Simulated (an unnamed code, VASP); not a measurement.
**PbS2: VASP beside the unnamed code**

The input POSCAR:

```
PbS2
1.0
    6.5102724966      0.0000000000      0.0000000000
    0.0000000000      6.5102724966      0.0000000000
    0.0000000000      0.0000000000      4.0060988999
Pb S
2 4
Direct
    0.0000000000      0.0000000000      0.0000000000
    0.5000000000      0.5000000000      0.5000000000
    0.3067779322      0.3067779322      0.0000000000
    0.1932220678      0.8067779322      0.5000000000
    0.8067779322      0.1932220678      0.5000000000
    0.6932220678      0.6932220678      0.0000000000
```

Contents of INCAR.step1:

```
SYSTEM = PbS2
PREC = Accurate ; ENCUT = 520
ISMEAR = -1 ; SIGMA = 0.02
LREAL = .False. ; LASPH = .True.
NELM = 100 ; NBANDS = 35
GGA = PE ; ALGO = Normal
EDIFF = 1E-4 ; LWAVE = .True.
LCHARG = .False.
```

File INCAR.step2:

```
SYSTEM = PbS2
PREC = Accurate ; ENCUT = 520
EDIFF = 1E-6 ; ISMEAR = -1
SIGMA = 0.02 ; LREAL = .False.
LASPH = .True. ; NELM = 100
ALGO = Normal ; ISIF = 2
LWAVE = .False. ; LCHARG = .True.
METAGGA = R2SCAN ; LMIXTAU = .True.
LELF = .True. ; LVHAR = .True.
NBANDS = 35 ; ISTART = 1
```

KPOINTS

```
regular mesh
0
Gamma
  4 4 6
  0 0 0
```

Input for the unnamed code:

```yaml
crystal:
  lattice:
    - [6.5102724966, 0.0, 0.0]
    - [0.0, 6.5102724966, 0.0]
    - [0.0, 0.0, 4.0060988999]
  atoms:
    - { symbol: Pb, position: [0.0, 0.0, 0.0] }
    - { symbol: Pb, position: [0.5, 0.5, 0.5] }
    - { symbol: S, position: [0.3067779322, 0.3067779322, 0.0] }
    - { symbol: S, position: [0.1932220678, 0.8067779322, 0.5] }
    - { symbol: S, position: [0.8067779322, 0.1932220678, 0.5] }
    - { symbol: S, position: [0.6932220678, 0.6932220678, 0.0] }
kpoints:
  mp_grid: { grid: [4, 4, 6] }
hamiltonian:
  xc: r2scan
scf:
  occupations: { method: fermi_dirac, width: 0.02 }
  n_extra_bands: 5
output:
  forces: true
  stress: true
  eigenvalues: true
```

Alike in both runs: task single point; functional r2SCAN; k mesh 4 × 4 × 6; occupations fermi-dirac, width 0.02 eV; no spin polarisation.

```csv
,VASP,unnamed code
version,VASP 6.6.1,unnamed code
potentials or method,"VASP PAW PBE potentials, release 64 (Pb_d, S)","plane waves, PAW"
plane-wave cutoff (eV),520,500
valence electrons in the cell,52,52
```

```csv
,VASP,unnamed code,unnamed code less VASP
pressure (GPa),-2.8,-2.8,0.00
"traceless stress, the component that is largest in VASP (GPa)",-0.50,-0.48,+0.017
rms of the force components (eV/Å),0.075,0.074,-0.0016
```

VASP's potentials were made for PBE, not for r2SCAN. Atom by atom the forces differ by 0.002 eV/Å (rms over components).

Neither program's run includes spin-orbit coupling.

Run times:

- unnamed code: 7.1 s of wall time on 2 threads of an Arm Neoverse V2, started by `dft run input.yaml --threads 2 --pin off --max-ram 3686MiB --backend cpu --events-out ev --progress --plain --runs-dir out`.

Each time is that of a single run on a shared host, so it is rough. A time includes anything else that the run computed. The unnamed code was a development build.
